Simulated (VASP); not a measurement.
# SiO2 (P1) in VASP: notebook, part 2 of 2

VASP 6.6.1. Earlier steps stand in the parts before.

## 3. Electric field gradients, PBE (atom 15 (O) moved by 0.15 Å)

File INCAR:

```
SYSTEM = SiO2
PREC = Accurate
ENCUT = 520
EDIFF = 1E-8
ISMEAR = -1
SIGMA = 0.02
LREAL = Auto
LASPH = .True.
NELM = 80
ALGO = Normal
ISIF = 2
LWAVE = .False.
LCHARG = .False.
GGA = PE
LEFG = .True.
NBANDS = 63
```

File KPOINTS:

```
Automatic mesh
0
Gamma
  4 4 4
  0 0 0
```

File POSCAR:

```
SiO2
1.0
   -4.4584913300      4.4584913300      4.4584913300
    4.4584913300     -4.4584913300      4.4584913300
    4.4584913300      4.4584913300     -4.4584913300
Si O
6 12
Direct
    0.5000000000      0.7500000000      0.2500000000
    0.7500000000      0.5000000000      0.2500000000
    0.2500000000      0.7500000000      0.5000000000
    0.2500000000      0.5000000000      0.7500000000
    0.5000000000      0.2500000000      0.7500000000
    0.7500000000      0.2500000000      0.5000000000
    0.6787950240      0.3863486126      0.0000000000
    0.2924464113      0.6136513874      0.6136513874
    0.6787950240      0.0000000000      0.3863486126
    0.3863486126      0.6787950240      0.0000000000
    0.0000000000      0.6787950240      0.3863486126
    0.6136513874      0.2924464113      0.6136513874
    0.6136513874      0.6136513874      0.2924464113
    0.0000000000      0.3863486126      0.6787950240
    0.3863486126      0.0168218338      0.6956168577
    0.3212049760      0.3212049760      0.7075535887
    0.7075535887      0.3212049760      0.3212049760
    0.3212049760      0.7075535887      0.3212049760
```

Potentials or basis: VASP PAW PBE potentials, release 64 (Si, O).

Started as:

```sh
$ cat potpaw_PBE.64/Si/POTCAR potpaw_PBE.64/O/POTCAR > POTCAR
$ mpirun -np 1 vasp_std > vasp.out
```

OUTCAR:

```text
SYSTEM = SiO2
   PREC = Accurate
   ENCUT = 520
   EDIFF = 1E-8
   ISMEAR = -1
   LREAL = Auto
   LASPH = .True.
   NELM = 80
   ISIF = 2
   GGA = PE

 ion  position               nearest neighbor table
   1  0.500  0.750  0.250-  13 1.63  18 1.63   9 1.63  10 1.63
   2  0.750  0.500  0.250-  13 1.63  17 1.63   7 1.63  11 1.63
   3  0.250  0.750  0.500-   8 1.63  18 1.63  11 1.63  15 1.75
   4  0.250  0.500  0.750-   8 1.63  16 1.63  14 1.63  10 1.63
   5  0.500  0.250  0.750-  15 1.54  12 1.63  16 1.63   7 1.63
   6  0.750  0.250  0.500-  12 1.63  17 1.63  14 1.63   9 1.63
   7  0.679  0.386  0.000-   2 1.63   5 1.63
   8  0.292  0.614  0.614-   3 1.63   4 1.63
   9  0.679  0.000  0.386-   1 1.63   6 1.63
  10  0.386  0.679  0.000-   1 1.63   4 1.63
  11  0.000  0.679  0.386-   2 1.63   3 1.63
  12  0.614  0.292  0.614-   5 1.63   6 1.63
  13  0.614  0.614  0.292-   1 1.63   2 1.63
  14  0.000  0.386  0.679-   4 1.63   6 1.63
  15  0.386  0.017  0.696-   5 1.54   3 1.75
  16  0.321  0.321  0.708-   4 1.63   5 1.63
  17  0.708  0.321  0.321-   2 1.63   6 1.63
  18  0.321  0.708  0.321-   1 1.63   3 1.63

  LATTYP: Found a body centered cubic cell.
 ALAT       =     8.9169826600

  Lattice vectors:

 A1 = (  -4.4584913300,   4.4584913300,   4.4584913300)
 A2 = (   4.4584913300,  -4.4584913300,   4.4584913300)
 A3 = (   4.4584913300,   4.4584913300,  -4.4584913300)

Analysis of symmetry for initial positions (statically):
=====================================================================
 Subroutine PRICEL returns:
 Original cell was already a primitive cell.

 Routine SETGRP: Setting up the symmetry group for a
 body centered cubic supercell.

 Subroutine GETGRP returns: Found  1 space group operations
 (whereof  1 operations were pure point group operations)
 out of a pool of 48 trial point group operations.

The static configuration has the point symmetry C_1 .

Analysis of symmetry for dynamics (positions and initial velocities):
=====================================================================
 Subroutine PRICEL returns:
 Original cell was already a primitive cell.

 Routine SETGRP: Setting up the symmetry group for a
 body centered cubic supercell.

 Subroutine GETGRP returns: Found  1 space group operations
 (whereof  1 operations were pure point group operations)
 out of a pool of 48 trial point group operations.

The dynamic configuration has the point symmetry C_1 .

 Subroutine INISYM returns: Found  1 space group operations
 (whereof  1 operations are pure point group operations),
 and found     1 'primitive' translations

----------------------------------------------------------------------------------------

                                     Primitive cell

  volume of cell :     354.5061

  direct lattice vectors                    reciprocal lattice vectors
    -4.458491330  4.458491330  4.458491330     0.000000000  0.112145558  0.112145558
     4.458491330 -4.458491330  4.458491330     0.112145558  0.000000000  0.112145558
[... 151 lines left out ...]
 maximum number of plane-waves:      9604
 NGX is ok and might be reduce to    60
   NGX = 29   NGY = 29   NGZ = 29

 number of electron      96.0000028 magnetization

 Free energy of the ion-electron system (eV)
  ---------------------------------------------------
  ext. energy  EPLUGINS =         0.00000000
  ---------------------------------------------------
  free energy    TOTEN  =      -142.04273723 eV

  energy without entropy =     -142.04273723  energy(sigma->0) =     -142.04273723

 E-fermi :  -1.5084     XC(G=0):  -6.7186

 val. band max:       -1.9830289609   @ k =   0.5000   0.5000   0.5000
 cond. band min:       3.5405752189   @ k =   0.0000   0.0000   0.0000
 fundamental gap:      5.5236041798
 Fermi energy:        -1.5083990726

 k-point     1 :       0.0000    0.0000    0.0000
  band No.  band energies     occupation
      1     -21.2139      2.00000
      2     -20.3798      2.00000
      3     -20.3192      2.00000
      4     -20.3066      2.00000
      5     -19.9507      2.00000
      6     -19.8478      2.00000
[... 1501 lines left out ...]
     59       7.5884      0.00000
     60       7.8917      0.00000

 [... further k-points ...]

 [bands above 60 left out]

------------------------ aborting loop because EDIFF is reached ----------------------------------------

  FORCE on cell =-STRESS in cart. coord.  units (eV):
  Direction    XX          YY          ZZ          XY          YZ          ZX
  --------------------------------------------------------------------------------------
  -------------------------------------------------------------------------------------
  Total       -2.9726701     -0.8021406      1.2437309     -1.2114664     -0.8777221      0.5064865
  in kB      -13.4348716     -3.6252444      5.6209953     -5.4751772     -3.9668322      2.2890468
  external PRESSURE =      -3.8130402 kB  Pullay stress =       0.0000000 kB

 VOLUME and BASIS-vectors are now :
 -----------------------------------------------------------------------------
  energy-cutoff  :      520.00
  volume of cell :      354.51
      direct lattice vectors                 reciprocal lattice vectors
    -4.458491330  4.458491330  4.458491330     0.000000000  0.112145558  0.112145558
     4.458491330 -4.458491330  4.458491330     0.112145558  0.000000000  0.112145558
     4.458491330  4.458491330 -4.458491330     0.112145558  0.112145558  0.000000000

 POSITION                                       TOTAL-FORCE (eV/Angst)
 -----------------------------------------------------------------------------------
      2.22925      0.00000      4.45849        -0.195207      0.057269      0.265293
      0.00000      2.22925      4.45849        -0.254723     -0.217572     -0.055462
      4.45849      0.00000      2.22925         1.756825      0.256139      0.742392
      4.45849      2.22925      0.00000        -0.165162      0.227192     -0.175816
      2.22925      4.45849      0.00000         1.576164     -0.403629      1.982560
      0.00000      4.45849      2.22925         0.084697     -0.030336      0.012161
[... 10 lines left out ...]
     -0.29044      3.15462      3.15462         0.026441      0.032225      0.012697
      3.15462     -0.29044      3.15462         0.479831      0.080143     -0.082916
 -----------------------------------------------------------------------------------
    total drift:                               -0.000272      0.000203     -0.001669

  FREE ENERGIE OF THE ION-ELECTRON SYSTEM (eV)
  ---------------------------------------------------
  free  energy   TOTEN  =      -142.0427372263 eV

  energy  without entropy=     -142.0427372263  energy(sigma->0) =     -142.04273723

 Electric field gradients (V/A^2)
---------------------------------------------------------------------
 ion       V_xx      V_yy      V_zz      V_xy      V_xz      V_yz
---------------------------------------------------------------------
   1      -7.949     3.295     4.654    -0.069    -0.695     0.246
   2       3.258    -7.823     4.565    -0.825     0.369     1.052
   3      12.844    -6.489    -6.355     4.290    15.987     3.497
   4       2.815    -7.799     4.984     1.552    -0.163    -0.639
   5      -1.367    14.016   -12.649     3.345   -13.781     5.484
   6       3.913     3.992    -7.905     0.035     0.368     0.010
[... 10 lines left out ...]
  17     -47.802    23.512    24.290     3.908     4.805   -72.566
  18      31.524   -50.733    19.209     7.705   -71.028     4.778
---------------------------------------------------------------------

 Electric field gradients after diagonalization (V/A^2)
 (convention: |V_zz| > |V_xx| > |V_yy|)
----------------------------------------------------------------------
 ion       V_xx      V_yy      V_zz     asymmetry (V_yy - V_xx)/ V_zz
----------------------------------------------------------------------
   1       4.735     3.252    -7.987       0.186
   2       4.718     3.259    -7.976       0.183
   3     -15.508    -7.397    22.905       0.354
   4       5.045     3.006    -8.050       0.253
   5      15.139     7.872   -23.011       0.316
   6       4.007     3.910    -7.917       0.012
[... 10 lines left out ...]
  17     -54.409   -42.062    96.471       0.128
  18     -57.408   -39.293    96.701       0.187
----------------------------------------------------------------------

           NMR quadrupolar parameters

 Cq : quadrupolar parameter    Cq=e*Q*V_zz/h
 eta: asymmetry parameters     (V_yy - V_xx)/ V_zz
 Q  : nuclear electric quadrupole moment in mb (millibarn)
----------------------------------------------------------------------
 ion       Cq(MHz)       eta       Q (mb)
----------------------------------------------------------------------
   1      -0.019       0.186       1.000
   2      -0.019       0.183       1.000
   3       0.055       0.354       1.000
   4      -0.019       0.253       1.000
   5      -0.056       0.316       1.000
   6      -0.019       0.012       1.000
[... 10 lines left out ...]
  17       0.233       0.128       1.000
  18       0.234       0.187       1.000
----------------------------------------------------------------------
```

Run time: 43 min. Hardware: 1 thread of Oxide Virtual Turin-like, shared host; peak memory 0.73 GiB.

What came out:

```yaml
Free_energy: -142.0427 eV
Pressure: -0.4 GPa
Largest_force: 5.743 eV/Å
Band_gap_on_the_k_mesh: 5.52 eV (least direct gap 5.59 eV)
Largest_electric_field_gradient_by_atom: Si -8.0, +22.9, -8.1, -23.0, -7.9 (each value once); O +96.3, +97.7, +96.5, +96.9, +98.7, +95.3, +97.1, +94.0, +96.7 (each value once) V/Å²
```

Forces on the atoms (eV/Å):
```
Si  -0.195  0.057  0.265
Si  -0.255 -0.218 -0.055
Si   1.757  0.256  0.742
Si  -0.165  0.227 -0.176
Si   1.576 -0.404  1.983
Si   0.085 -0.030  0.012
O    0.390  0.267  0.283
O    0.127 -0.205  0.347
O   -0.026 -0.011 -0.069
O    0.095  0.015 -0.028
O    0.049  0.214  0.245
O   -0.131  0.000  0.052
O    0.108 -0.034 -0.011
O   -0.001 -0.013  0.030
O   -4.304  0.161 -3.799
O    0.383 -0.396  0.248
O    0.026  0.032  0.013
O    0.480  0.080 -0.083
```

Electric field gradients, principal values (V/Å²):
```csv
atom,least,middle,greatest (by size)
1 Si,3.252,4.735,-7.987
2 Si,3.259,4.718,-7.976
3 Si,-7.397,-15.508,22.905
4 Si,3.006,5.045,-8.050
5 Si,7.872,15.139,-23.011
6 Si,3.910,4.007,-7.917
7 O,-41.049,-55.281,96.330
8 O,-43.842,-53.860,97.702
9 O,-42.111,-54.417,96.528
10 O,-42.541,-54.385,96.926
11 O,-43.072,-55.667,98.739
12 O,-41.391,-53.892,95.283
13 O,-42.616,-54.471,97.087
14 O,-41.850,-54.624,96.474
15 O,-33.276,-60.695,93.972
16 O,-40.245,-53.705,93.950
17 O,-42.062,-54.409,96.471
18 O,-39.293,-57.408,96.701
```

Caveat: the cell differs from its parent crystal (atom 15 (O) moved by 0.15 Å); without QUAD_EFG the Cq values of the log hold for a quadrupole moment of 1 mb, not for the nuclei; forces of over 1 eV/Å act on the atoms, so gaps and moduli don't describe the material at rest.
